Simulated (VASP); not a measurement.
**Sn: single point with PBEsol**

The system is Sn.

```
CELL_PARAMETERS angstrom
2.83780 -2.83780 0.00000
0.00000 2.83780 -2.83780
7.18743 7.18743 7.18743
ATOMIC_POSITIONS crystal
Sn 0.00000 0.00000 0.00000
Sn 0.00000 0.00000 0.25000
Sn 0.33333 0.66667 0.33333
Sn 0.33333 0.66667 0.58333
Sn 0.66667 0.33333 0.66667
Sn 0.66667 0.33333 0.91667
```

* Program: VASP 6.6.1
* Task: single point
* Functional: PBEsol
* Potentials or basis: VASP PAW PBE potentials, release 64 (Sn_d)
* Cutoff: 400 eV
* k mesh: 6 × 6 × 3
* Occupations: fermi-dirac, width 0.05 eV
* Spin: no spin polarisation
* Dipole correction: no
* Further INCAR settings: ALGO = Normal; EDIFF = 1e-06; NBANDS = 51

| Item | Value |
| --- | --- |
| Pressure | 17.9 GPa |
| Largest force | 2.922 eV/Å |
| Band gap on the k mesh | zero (bands 42 and 43 overlap by 1.13 eV) |

Forces on the atoms (eV/Å):
```
Sn   1.687  1.687  1.687
Sn  -1.687 -1.687 -1.687
Sn   1.687  1.687  1.687
Sn  -1.687 -1.687 -1.687
Sn   1.687  1.687  1.687
Sn  -1.687 -1.687 -1.687
```

Stress tensor (GPa, compression positive):
```
17.90 -8.13 -8.13
-8.13 17.90 -8.13
-8.13 -8.13 17.90
```

Levels at points of the mesh, in eV from the Fermi level:
```
           k point  band 40  band 41  band 42  band 43  band 44  band 45
(0.00, 0.00, 0.00)     0.21     0.21     0.77     0.77     2.74     2.74
(0.50, 0.00, 0.00)    -2.08    -1.56    -1.56     0.04     1.21     1.21
```

Run time: 120 s on 1 thread of Intel Xeon 8481C, on a shared host, peak memory 0.26 GiB.

Caveat: the cell stands under pressure; the PAW data sets were made with another functional, which shifts forces and pressure a little; spin-orbit coupling is left out, which moves the levels of the heavy elements.
